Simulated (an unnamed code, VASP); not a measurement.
## Two plane-wave programs on AgI

```
CELL_PARAMETERS angstrom
0.00000 3.21478 3.21478
3.21478 0.00000 3.21478
3.21478 3.21478 0.00000
ATOMIC_POSITIONS crystal
I 0.75000 0.75000 0.75000
Ag 0.00000 0.00000 0.00000
```

Alike in both runs: task single point; functional PBEsol; k mesh 7 × 7 × 7; occupations fermi-dirac, width 0.05 eV; no spin polarisation.

|  | VASP | unnamed code |
| --- | --- | --- |
| version | VASP 6.6.1 | unnamed code |
| potentials or method | VASP PAW PBE potentials, release 64 (I, Ag) | unnamed-code PAW |
| plane-wave cutoff (eV) | 500 | 420 |
| valence electrons in the cell | 18 | 36 |

|  | VASP | unnamed code | unnamed code less VASP |
| --- | --- | --- | --- |
| gap on the k mesh at the Fermi level (eV) | 1.20 | 1.20 | -0.003 |
| least direct gap on the mesh (eV) | 1.20 | 1.20 | -0.003 |
| pressure (GPa) | 0.3 | 0.3 | +0.03 |

VASP's potentials were made for PBE, not for PBEsol. VASP's potentials hold 18 valence electrons a cell and the unnamed code's 36, so a difference there can come from the potentials and not from the codes.

Spin-orbit coupling is off throughout. Noted on the unnamed code's run: odd divisions of the mesh miss points on the zone boundary, where band edges often lie, so the gap on the mesh can be too wide.

Time and hardware:

- unnamed code: 5.2 s of wall time on 2 threads of an Intel Xeon at 2.5 GHz (Skylake/Cascade Lake), started by `dft run input.yaml --threads 2 --pin off --max-ram 5632MiB --backend cpu --events-out ev --progress --plain --runs-dir out`.

Each time is that of a single run on a shared host, so it is rough. A run may also have computed things that aren't shown. The unnamed code was a development build. These times show the scale of the cost.
